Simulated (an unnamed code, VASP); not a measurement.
Li3Ta2O: VASP beside the unnamed code

Contents of INCAR:

```
PREC = Accurate
ENCUT = 600
EDIFF = 1E-6
ISMEAR = 0
SIGMA = 0.1
LREAL = F
LASPH = T
NELM = 80
ALGO = Normal
ISIF = 3
LWAVE = F
LCHARG = F
GGA = PE
IBRION = 2
NSW = 100
EDIFFG = -0.01
```

Contents of KPOINTS:

```
Automatic mesh
0
Gamma
  14 14 4
```

POSCAR

```
Li3Ta2O
1.0
    2.7779050767      0.0000000000      0.0000000000
    0.0000000000      2.7779050767      0.0000000000
    0.0000000000      0.0000000000     10.8300026822
Li Ta O
3 2 1
Direct
    0.5000000000      0.5000000000      0.0000000000
    0.0000000000      0.5000000000      0.3986790288
    0.5000000000      0.0000000000      0.6013209712
    0.0000000000      0.5000000000      0.8074038259
    0.5000000000      0.0000000000      0.1925961741
    0.0000000000      0.0000000000      0.0000000000
```

Input for the unnamed code:

```yaml
crystal:
  lattice:
    - [2.7779050767, 0.0, 0.0]
    - [0.0, 2.7779050767, 0.0]
    - [0.0, 0.0, 10.8300026822]
  atoms:
    - { symbol: Li, position: [0.5, 0.5, 0.0] }
    - { symbol: Li, position: [0.0, 0.5, 0.3986790288] }
    - { symbol: Li, position: [0.5, 0.0, 0.6013209712] }
    - { symbol: Ta, position: [0.0, 0.5, 0.8074038259] }
    - { symbol: Ta, position: [0.5, 0.0, 0.1925961741] }
    - { symbol: O, position: [0.0, 0.0, 0.0] }
basis:
  ecutwfc: 420
kpoints:
  mp_grid: { grid: [14, 14, 4] }
hamiltonian:
  xc: pbe
scf:
  occupations: { method: gaussian, width: 0.1 }
output:
  forces: true
  stress: true
  eigenvalues: true
  write_density: true
  write_potential: true
  elf: true
  volumetric_format: npy
relax:
  adjacent_minimum: "off"
  f_tol: 0.01
  max_steps: 80
  cell: { stress_tol: 0.05 }
```

Change from the starting cell: species swapped into the Zr2CuSb3 type (P-4m2, No. 115).

Alike in both runs: task relaxation of cell and atoms; functional PBE; k mesh 14 × 14 × 4; occupations gaussian, width 0.1 eV; no spin polarisation.

```csv
,VASP,unnamed code
version,VASP 6.6.1,unnamed code
potentials or method,"VASP PAW PBE potentials, release 64 (Li_sv, Ta_pv, O)","scalar-relativistic, plane waves, PAW"
plane-wave cutoff (eV),600,420
valence electrons in the cell,37,41
```

|  | VASP | unnamed code | unnamed code less VASP |
| --- | --- | --- | --- |
| gap on the k mesh at the Fermi level, each at its own relaxed structure (eV) | none | none | - |
| relaxed volume (Å³/atom) | 13.86 | 13.90 | +0.035 |
| relaxed length of the cell vector where the two differ most in proportion (Å) | 10.766 | 10.798 | +0.0315 |

A gap of «none» marks a metal or a gap that the smearing closes. VASP's potentials hold 37 valence electrons a cell and the unnamed code's 41, so a difference there can come from the potentials and not from the codes.

Neither program's run includes spin-orbit coupling. Noted on VASP's run: the cutoff is under 1.25 times that of the potentials, so the pressure is a little rough.

Cost of the runs:

- unnamed code: 209 s of wall time on 1 thread of an Arm Neoverse N1, started by `dft run input.yaml --threads 1 --pin off --max-ram 2560MiB --backend cpu --events-out ev --progress --plain --runs-dir out`.

Each time is that of a single run on a host shared with other jobs, which can slow it. The unnamed code's time covers its whole relaxation, of 5 steps. The unnamed code was a development build.
